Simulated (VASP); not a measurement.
A run of VASP 6.6.1:

INCAR

```
ALGO = Normal
EDIFF = 1E-7
ENCUT = 520
GGA = PE
ISIF = 2
ISMEAR = -1
LASPH = T
LCHARG = F
LREAL = F
LWAVE = F
NBANDS = 35
NELM = 100
PREC = Accurate
SIGMA = 0.05
```

The input KPOINTS:

```
k-points
0
Gamma
  10 10 3
```

POSCAR

```
WS2
1.0
    3.1150838257      0.0000000000      0.0000000000
   -1.5575419129      2.6977417280      0.0000000000
    0.0000000000      0.0000000000     12.2448263589
W S
2 4
Direct
    0.6666666667      0.3333333333      0.7500000000
    0.3333333333      0.6666666667      0.2500000000
    0.6666666667      0.3333333333      0.3750000000
    0.3333333333      0.6666666667      0.8750000000
    0.6666666667      0.3333333333      0.1250000000
    0.3333333333      0.6666666667      0.6250000000
```

Potentials or basis: VASP PAW PBE potentials, release 64 (W_sv, S).

Command:

```bash
$ cat potpaw_PBE.64/W_sv/POTCAR potpaw_PBE.64/S/POTCAR > POTCAR
$ mpirun -np 1 vasp_std > vasp.out
```

Hardware: 1 thread of Intel(R) Xeon(R) Platinum 8259CL CPU @ 2.50GHz (Skylake/Cascade Lake), with other jobs on the host.

**Question.** Estimate the wall time of this run.

**Answer.** Run time: 82 s on 1 thread of Intel(R) Xeon(R) Platinum 8259CL CPU @ 2.50GHz (Skylake/Cascade Lake), on a shared host, peak memory 0.26 GiB. Counts: scf iterations 17, k points 28.
